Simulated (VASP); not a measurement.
# C (P-1) in VASP: single point with r2SCAN

Aim: the single point of C with r2SCAN.

Program: VASP 6.6.1. These are calculated values, not measurements. Logs are shortened: lines on timing, memory, paths and dates and some standing lists are left out, and cuts for length are marked.

### Step 1. The cell of the first run

The typed cell holds 2 atoms: a = 3.782 Å, b = 3.779 Å, c = 3.784 Å, α = 37.72°, β = 38.13°, γ = 38.18°.

### Step 2. Single point, r2SCAN

File POSCAR:

```
C
1.0
    1.2393930501      0.7101018464      3.5023938227
   -1.2336087893      0.6947139232      3.5034754962
   -0.0104342020     -1.4220833592      3.5064133123
C
2
Direct
    0.1672181713      0.1663647682      0.1663084548
    0.8327818287      0.8336352318      0.8336915452
```

File INCAR.step1:

```
PREC = Accurate
ENCUT = 520
ISMEAR = 0
SIGMA = 0.05
LREAL = F
LASPH = T
NELM = 80
NBANDS = 11
GGA = PE
ALGO = Normal
EDIFF = 1E-4
LWAVE = T
LCHARG = F
```

File INCAR.step2:

```
PREC = Accurate
ENCUT = 520
EDIFF = 1E-7
ISMEAR = 0
SIGMA = 0.05
LREAL = F
LASPH = T
NELM = 80
ALGO = Normal
ISIF = 2
LWAVE = F
LCHARG = F
METAGGA = R2SCAN
LMIXTAU = T
NBANDS = 11
ISTART = 1
```

File KPOINTS:

```
regular mesh
0
Gamma
  12 12 12
```

Potentials or basis: VASP PAW PBE potentials, release 64 (C).

Started as:

```sh
cat potpaw_PBE.64/C/POTCAR > POTCAR
cp INCAR.step1 INCAR
mpirun -np 1 vasp_std > vasp.out
cp INCAR.step2 INCAR
mpirun -np 1 vasp_std > vasp.out
```

OUTCAR:

```text
PREC = Accurate
   ENCUT = 520
   EDIFF = 1E-7
   ISMEAR = 0
   LREAL = F
   LASPH = T
   NELM = 80
   ISIF = 2
   METAGGA = R2SCAN
   ISTART = 1

 ion  position               nearest neighbor table
   1  0.167  0.166  0.166-   2 1.42   2 1.42   2 1.43
   2  0.833  0.834  0.834-   1 1.42   1 1.42   1 1.43

  LATTYP: Found a triclinic cell.
 ALAT       =     2.4730499501
 B/A-ratio  =     0.9885726110
 C/A-ratio  =     1.5294770063
 COS(alpha) =     0.0025025345
 COS(beta)  =     0.3284241455
 COS(gamma) =     0.4949212607

  Lattice vectors:

 A1 = (  -2.4730018394,  -0.0153879232,   0.0010816735)
 A2 = (  -1.2231745873,   2.1167972824,  -0.0029378161)
 A3 = (  -1.2393930501,  -0.7101018464,  -3.5023938227)

Analysis of symmetry for initial positions (statically):
=====================================================================
 Subroutine PRICEL returns:
 Original cell was already a primitive cell.

 Routine SETGRP: Setting up the symmetry group for a
 triclinic supercell.

 Subroutine GETGRP returns: Found  2 space group operations
 (whereof  2 operations were pure point group operations)
 out of a pool of  2 trial point group operations.

The static configuration has the point symmetry S_2 .

Analysis of symmetry for dynamics (positions and initial velocities):
=====================================================================
 Subroutine PRICEL returns:
 Original cell was already a primitive cell.

 Routine SETGRP: Setting up the symmetry group for a
 triclinic supercell.

 Subroutine GETGRP returns: Found  2 space group operations
 (whereof  2 operations were pure point group operations)
 out of a pool of  2 trial point group operations.

The dynamic configuration has the point symmetry S_2 .

 Subroutine INISYM returns: Found  2 space group operations
 (whereof  2 operations are pure point group operations),
 and found     1 'primitive' translations

----------------------------------------------------------------------------------------

                                     Primitive cell

  volume of cell :      18.4093

  direct lattice vectors                    reciprocal lattice vectors
     1.239393050  0.710101846  3.502393823     0.402959034  0.232979496  0.095687755
    -1.233608789  0.694713923  3.503475496    -0.405806412  0.238052080  0.095338343
    -0.010434202 -1.422083359  3.506413312     0.002969298 -0.470565056  0.094355176

  length of vectors
     3.782473034  3.778724472  3.783829313     0.475196354  0.480038578  0.479940817

  position of ions in fractional coordinates (direct lattice)
     0.167218171  0.166364768  0.166308455
     0.832781829  0.833635232  0.833691545

  ion indices of the primitive-cell ions
   primitive index   ion index
                 1           1
                 2           2

----------------------------------------------------------------------------------------

 KPOINTS: regular mesh

Automatic generation of k-mesh.
 Grid dimensions read from file:
 generate k-points for:   12   12   12

 Generating k-lattice:

  Cartesian coordinates                     Fractional coordinates (reciprocal lattice)
     0.033579920  0.019414958  0.007973980     0.083333333  0.000000000  0.000000000
    -0.033817201  0.019837673  0.007944862     0.000000000  0.083333333  0.000000000
     0.000247442 -0.039213755  0.007862931     0.000000000  0.000000000  0.083333333

  Length of vectors
     0.039599696  0.040003215  0.039995068

  Shift w.r.t. Gamma in fractional coordinates (k-lattice)
     0.000000000  0.000000000  0.000000000

 Subroutine IBZKPT returns following result:
 ===========================================

 Found    868 irreducible k-points:

 Following reciprocal coordinates:
            Coordinates               Weight
  0.000000  0.000000  0.000000      1.000000
  0.083333 -0.000000  0.000000      2.000000
  0.166667  0.000000  0.000000      2.000000
  0.250000 -0.000000  0.000000      2.000000
  0.333333  0.000000  0.000000      2.000000
  0.416667 -0.000000 -0.000000      2.000000
[... 16 lines left out ...]
  0.250000  0.166667 -0.000000      2.000000
  0.333333  0.166667  0.000000      2.000000
 [... further k-points ...]
   k-points           NKPTS =    868   k-points in BZ     NKDIM =    868   number of bands    NBANDS=     11
   number of dos      NEDOS =    301   number of ions     NIONS =      2
   total plane-waves  NPLWV =  21952
   dimension x,y,z NGX =    28 NGY =   28 NGZ =   28
   dimension x,y,z NGXF=    56 NGYF=   56 NGZF=   56
   ions per type =               2
   NGX,Y,Z   is equivalent  to a cutoff of  12.31, 12.32, 12.30 a.u.
   NGXF,Y,Z  is equivalent  to a cutoff of  24.61, 24.64, 24.60 a.u.
 SYSTEM =  unknown system
   PREC   = accura    normal or accurate (medium, high low for compatibility)
   ISTART =      1    job   : 0-new  1-cont  2-samecut
   ICHARG =      0    charge: 1-file 2-atom 10-const
   ISPIN  =      1    spin polarized calculation?
   LNONCOLLINEAR =      F non collinear calculations
   LSORBIT =      F    spin-orbit coupling
   LASPH  =      T    aspherical Exc in radial PAW
   ENCUT  =  520.0 eV  38.22 Ry    6.18 a.u.   7.03  7.03  7.04*2*pi/ulx,y,z
   NELM   =     80;   NELMIN=  2; NELMDL=  0     # of ELM steps
   EDIFF  = 0.1E-06   stopping-criterion for ELM
   LREAL  =      F    real-space projection
   EDIFFG = 0.1E-05   stopping-criterion for IOM
   NSW    =      0    number of steps for IOM
   IBRION =     -1    ionic relax: 0-MD 1-quasi-New 2-CG
   NFREE  =      0    steps in history (QN), initial steepest desc. (CG)
   ISIF   =      2    stress and relaxation
   ISYM   =      2    0-nonsym 1-usesym 2-fastsym
   POTIM  = 0.5000    time-step for ionic-motion
   TEBEG  =    0.0;   TEEND  =   0.0 temperature during run
   PSTRESS=    0.0 pullay stress
   NELECT =       8.0000    total number of electrons
   NUPDOWN=      -1.0000    fix difference up-down
   EMIN   =  10.00;   EMAX   =-10.00  energy-range for DOS
   EFERMI =   0.00;   METHOD = LEGACY
   ISMEAR =     0;   SIGMA  =   0.05  broadening in eV -4-tet -1-fermi 0-gaus
   EFERMI_NEDOS =   21; number of points for ismear=-14 and -15
   IALGO  =     38    algorithm
   IMIX   =      4    mixing-type and parameters
     AMIX     =   0.40;   BMIX     =  1.00
     AMIX_MAG =   1.60;   BMIX_MAG =  1.00
  volume/ion in A,a.u.               =       9.20        62.12
  Fermi-wavevector in a.u.,A,eV,Ry     =   1.240012  2.343283 20.920718  1.537629
  Thomas-Fermi vector in A             =   2.374471
   LORBIT       =      0    0 simple, 1 ext, 2 COOP (PROOUT), +10 PAW based schemes
   METAGGA = R2SCAN    functional components
   LHFCALC =     F    Hartree Fock is set to
   AEXX    =    0.0000 exact exchange contribution
   IVDW    =     0    specifies the selected vdW correction
   LEPSILON=     F    determine dielectric tensor
   LRPA    =     F    only Hartree local field effects (RPA)
 non-spin polarized calculation
 Gauss-broadening in eV      SIGMA  =   0.05
  energy-cutoff  :      520.00
  volume of cell :       18.41
 maximum number of plane-waves:       508
   NGX = 13   NGY = 13   NGZ = 13

 number of electron       8.0000000 magnetization

 Free energy of the ion-electron system (eV)
  ---------------------------------------------------
  ext. energy  EPLUGINS =         0.00000000
  ---------------------------------------------------
  free energy    TOTEN  =       -19.86850227 eV

  energy without entropy =      -19.86850227  energy(sigma->0) =      -19.86850227

 E-fermi :   4.2712     XC(G=0): -10.8149

 val. band max:        4.0829458354   @ k =   0.5000  -0.1667   0.1667
 cond. band min:       4.4586816592   @ k =   0.5000  -0.1667   0.1667
 fundamental gap:      0.3757358238
 Fermi energy:         4.2712418199

 k-point     1 :       0.0000    0.0000    0.0000
  band No.  band energies     occupation
      1     -16.6093      2.00000
      2      -2.9408      2.00000
      3       0.9841      2.00000
      4       1.1339      2.00000
      5       8.3596      0.00000
      6      12.8198      0.00000
      7      13.0816      0.00000
      8      16.5885      0.00000
      9      17.4233      0.00000
     10      28.2302      0.00000
     11      29.6432      0.00000

 k-point     2 :       0.0833   -0.0000    0.0000
  band No.  band energies     occupation
      1     -16.4357      2.00000
      2      -2.7584      2.00000
      3       0.2674      2.00000
      4       0.7890      2.00000
      5       8.6007      0.00000
      6      13.0195      0.00000
      7      13.7994      0.00000
      8      15.9379      0.00000
      9      17.7023      0.00000
     10      28.6211      0.00000
     11      28.8480      0.00000

 k-point     3 :       0.1667    0.0000    0.0000
  band No.  band energies     occupation
      1     -15.9174      2.00000
      2      -2.2153      2.00000
      3      -1.5117      2.00000
      4      -0.0207      2.00000
      5       9.3231      0.00000
      6      13.1977      0.00000
      7      14.2399      0.00000
      8      15.7077      0.00000
      9      18.6679      0.00000
     10      26.4647      0.00000
     11      29.5593      0.00000

 k-point     4 :       0.2500   -0.0000    0.0000
  band No.  band energies     occupation
      1     -15.0615      2.00000
      2      -3.7601      2.00000
      3      -1.3274      2.00000
      4      -0.9222      2.00000
      5      10.4984      0.00000
      6      11.9659      0.00000
      7      13.0874      0.00000
      8      18.3583      0.00000
      9      20.0613      0.00000
     10      24.3961      0.00000
     11      27.8780      0.00000

 k-point     5 :       0.3333    0.0000    0.0000
  band No.  band energies     occupation
      1     -13.8841      2.00000
      2      -6.0974      2.00000
      3      -1.6752      2.00000
      4      -0.1434      2.00000
      5       9.5122      0.00000
      6      12.1242      0.00000
      7      12.8867      0.00000
      8      20.4773      0.00000
      9      21.3193      0.00000
     10      23.4990      0.00000
     11      26.6584      0.00000
[... 211 lines left out ...]
 k-point    21 :       0.0833    0.1667    0.0000
  band No.  band energies     occupation
      1     -16.0646      2.00000
      2      -2.4600      2.00000
      3      -0.7217      2.00000
      4      -0.0496      2.00000
      5       9.3089      0.00000
      6      13.3951      0.00000
      7      14.3544      0.00000
      8      14.8243      0.00000
      9      18.7595      0.00000
     10      26.8382      0.00000
     11      29.6891      0.00000

 k-point    22 :       0.1667    0.1667   -0.0000
  band No.  band energies     occupation
      1     -15.8834      2.00000
      2      -2.3571      2.00000
      3      -1.3290      2.00000
      4      -0.2162      2.00000
      5       9.7402      0.00000
      6      12.8956      0.00000
      7      14.2422      0.00000
      8      15.6119      0.00000
      9      18.9633      0.00000
     10      26.1951      0.00000
     11      30.0671      0.00000

 k-point    23 :       0.2500    0.1667   -0.0000
  band No.  band energies     occupation
      1     -15.3610      2.00000
      2      -2.5094      2.00000
      3      -1.8827      2.00000
      4      -1.1635      2.00000
      5      10.6270      0.00000
      6      12.8179      0.00000
      7      13.4582      0.00000
      8      16.5222      0.00000
      9      20.2276      0.00000
     10      24.1045      0.00000
     11      29.7683      0.00000

 k-point    24 :       0.3333    0.1667    0.0000
  band No.  band energies     occupation
      1     -14.5064      2.00000
      2      -4.0177      2.00000
      3      -2.5099      2.00000
      4      -1.0469      2.00000
      5      11.0256      0.00000
      6      11.9348      0.00000
      7      14.8961      0.00000
      8      16.5893      0.00000
      9      21.6144      0.00000
     10      22.6458      0.00000
     11      28.1868      0.00000

 [... further k-points ...]

------------------------ aborting loop because EDIFF is reached ----------------------------------------

  FORCE on cell =-STRESS in cart. coord.  units (eV):
  Direction    XX          YY          ZZ          XY          YZ          ZX
  --------------------------------------------------------------------------------------
  -------------------------------------------------------------------------------------
  Total       -0.6756620      0.1223210     -0.0148711     -0.6199146      0.0000415     -0.0004710
  in kB      -58.8034931     10.6457096     -1.2942437    -53.9517465      0.0036107     -0.0409873
  external PRESSURE =     -16.4840091 kB  Pullay stress =       0.0000000 kB

 VOLUME and BASIS-vectors are now :
 -----------------------------------------------------------------------------
  energy-cutoff  :      520.00
  volume of cell :       18.41
      direct lattice vectors                 reciprocal lattice vectors
     1.239393050  0.710101846  3.502393823     0.402959034  0.232979496  0.095687755
    -1.233608789  0.694713923  3.503475496    -0.405806412  0.238052080  0.095338343
    -0.010434202 -1.422083359  3.506413312     0.002969298 -0.470565056  0.094355176

 POSITION                                       TOTAL-FORCE (eV/Angst)
 -----------------------------------------------------------------------------------
      0.00028     -0.00219      1.75166         0.004559      0.002906     -0.000605
     -0.00493     -0.01508      8.76062        -0.004559     -0.002906      0.000605
 -----------------------------------------------------------------------------------
    total drift:                               -0.000000      0.000000     -0.000000

  FREE ENERGIE OF THE ION-ELECTRON SYSTEM (eV)
  ---------------------------------------------------
  free  energy   TOTEN  =       -19.8685022693 eV

  energy  without entropy=      -19.8685022692  energy(sigma->0) =      -19.86850227
```

Wall time 42 min (1 thread of Intel Xeon 8259CL, shared host); peak memory 0.24 GiB.

Results:

```yaml
Free_energy: -19.8685 eV
Pressure: -1.6 GPa
Largest_force: 0.005 eV/Å
```

Forces on the atoms (eV/Å):
```
C    0.005  0.003 -0.001
C   -0.005 -0.003  0.001
```

Caveat: the stress differs along the axes, from -6 to 1 GPa; the PAW data sets were made with another functional, which shifts forces and pressure a little.
